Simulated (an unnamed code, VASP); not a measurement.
Two plane-wave programs on MgCd3Te4

```xyz
8
Lattice="4.6606 0.0000 0.0000 -2.3303 4.0362 0.0000 0.0000 0.0000 15.2377" Properties=species:S:1:pos:R:3 pbc="T T T"
Mg    0.0000    2.6908    7.5774
Cd    0.0000    2.6908   15.2215
Cd    2.3303    1.3454    3.8302
Cd    2.3303    1.3454   11.3849
Te    0.0000    2.6908    2.8543
Te    0.0000    2.6908   10.4059
Te    2.3303    1.3454    6.6995
Te    2.3303    1.3454   14.2528
```

Alike in both runs: functional PBE; k mesh 6 × 6 × 2; occupations gaussian, width 0.02 eV; no spin polarisation.

The unnamed code relaxed the structure, and its values are those at the end. VASP's run is a single point on that final structure, the one shown.

|  | VASP | unnamed code |
| --- | --- | --- |
| version | VASP 6.6.1 | unnamed code |
| potentials or method | VASP PAW PBE potentials, release 64 (Mg, Cd, Te) | scalar-relativistic, plane waves, PAW |
| plane-wave cutoff (eV) | 520 | 420 |
| valence electrons in the cell | 62 | 134 |

VASP gave:

```
gap on the k mesh at the Fermi level (eV) : 0.90
least direct gap on the mesh (eV)         : 0.90
pressure (GPa)                            : 0.1
rms of the force components (eV/Å)        : 0.004
```

Question: Which values does the unnamed code return?

Answer: gap on the k mesh at the Fermi level (eV): 0.90; least direct gap on the mesh (eV): 0.90; pressure (GPa): 0.0; rms of the force components (eV/Å): 0.000.

With one functional, cell and mesh, what is left measures potentials, basis and numerics. VASP's potentials hold 62 valence electrons a cell and the unnamed code's 134, so a difference there can come from the potentials and not from the codes.

Neither program's run includes spin-orbit coupling.

Run times:

|  | unnamed code | VASP |
| --- | --- | --- |
| wall time | 12 s | not given |
| run on | 4 threads | 1 core |
| processor | Intel Xeon Platinum 8488C (Sapphire Rapids) | Intel Xeon Platinum 8488C (Sapphire Rapids) |
| launch command | `dft run input.yaml --threads 4 --pin off --max-ram 8192MiB --backend cpu --events-out ev --progress --plain --runs-dir out` | `mpirun -np 1 vasp_std > vasp.out` |

Each time is that of a single run on a host shared with other jobs, which can slow it. The unnamed code's time covers its whole relaxation, of 2 steps. The unnamed code was a development build.
